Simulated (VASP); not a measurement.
Here is a VASP 6.6.1 calculation.

The input INCAR:

```
ALGO = Normal
EDIFF = 1E-6
ENCUT = 600
GGA = PE
GGA_COMPAT = False
ISIF = 2
ISMEAR = -1
ISPIN = 2
LASPH = True
LCHARG = True
LELF = True
LMAXMIX = 4
LORBIT = 11
LREAL = False
LVHAR = True
LWAVE = False
MAGMOM = 0.78 0
NBANDS = 20
NELM = 200
NUPDOWN = 0.78
PREC = Accurate
SIGMA = 0.02
```

KPOINTS

```
k-points
0
Gamma
  7 7 7
```

File POSCAR:

```
NbN
1.0
    0.0000000000      2.1910000000      2.1910000000
    2.1910000000      0.0000000000      2.1910000000
    2.1910000000      2.1910000000      0.0000000000
Nb N
1 1
Direct
    0.5000000000      0.5000000000      0.5000000000
    0.0000000000      0.0000000000      0.0000000000
```

Potentials or basis: VASP PAW PBE potentials, release 64 (Nb_sv, N).

The run is started by

```bash
$ cat potpaw_PBE.64/Nb_sv/POTCAR potpaw_PBE.64/N/POTCAR > POTCAR
$ mpirun -np 1 vasp_std > vasp.out
```

Problem. What does it give for the pressure?

Solution. 11.9 GPa.

Caveat: the cell stands under pressure; the total moment is fixed, so each spin has its own Fermi level and the state may be an excited one.

The PBE single point behind this (2 atoms in its input) took 20 s (wall time) on one MPI rank of Intel Xeon Platinum 8488C (Sapphire Rapids). The host was shared with other jobs, which can slow a run.
